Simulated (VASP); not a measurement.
Wanted: the native input for a VASP 6.6.1 run.

- Task: single point
- Functional: PBEsol
- Potentials or basis: VASP PAW PBE potentials, release 64 (Co, Sn_d)
- Cutoff: 520 eV
- k mesh: 8 × 8 × 8
- Occupations: gaussian, width 0.1 eV
- Spin: no spin polarisation
- Dipole correction: no
- Further INCAR settings: ALGO = Fast; EDIFF = 1e-06; NBANDS = 46

The structure of CoSn2 lies in POSCAR:

```
CoSn2
1.0
   -3.2361334912      3.2361334912      2.7944970841
    3.2361334912     -3.2361334912      2.7944970841
    3.2361334912      3.2361334912     -2.7944970841
Co Sn
2 4
Direct
    0.2500000000      0.2500000000      0.0000000000
    0.7500000000      0.7500000000      0.0000000000
    0.6679443382      0.1679443382      0.8358886764
    0.1679443382      0.3320556618      0.5000000000
    0.3320556618      0.8320556618      0.1641113236
    0.8320556618      0.6679443382      0.5000000000
```

These files were run (other wordings do the same):

INCAR

```
  PREC = Accurate
  ENCUT = 520
  EDIFF = 1E-6
  ISMEAR = 0
  SIGMA = 0.1
  LREAL = False
  LASPH = True
  NELM = 100
  ALGO = Fast
  ISIF = 2
  LWAVE = False
  LCHARG = False
  GGA = PS
  NBANDS = 46
```

KPOINTS

```
Automatic mesh
0
Gamma
  8 8 8
```

Potentials or basis: VASP PAW PBE potentials, release 64 (Co, Sn_d).

The run is started by

```console
$ cat potpaw_PBE.64/Co/POTCAR potpaw_PBE.64/Sn_d/POTCAR > POTCAR
$ mpirun -np 1 vasp_std > vasp.out
```

Results of the run:

```yaml
Pressure: -8.8 GPa
Largest_force: 0.004 eV/Å
Band_gap_on_the_k_mesh: zero (bands 37 and 38 overlap by 1.31 eV)
```

Caveat: the cell stands under tension; the PAW data sets were made with another functional, which shifts forces and pressure a little; spin-orbit coupling is left out, which moves the levels of the heavy elements; the run has no spin polarisation.

Run time: 11 min on 1 thread of Intel Xeon 8259CL, on a shared host, peak memory 0.41 GiB.
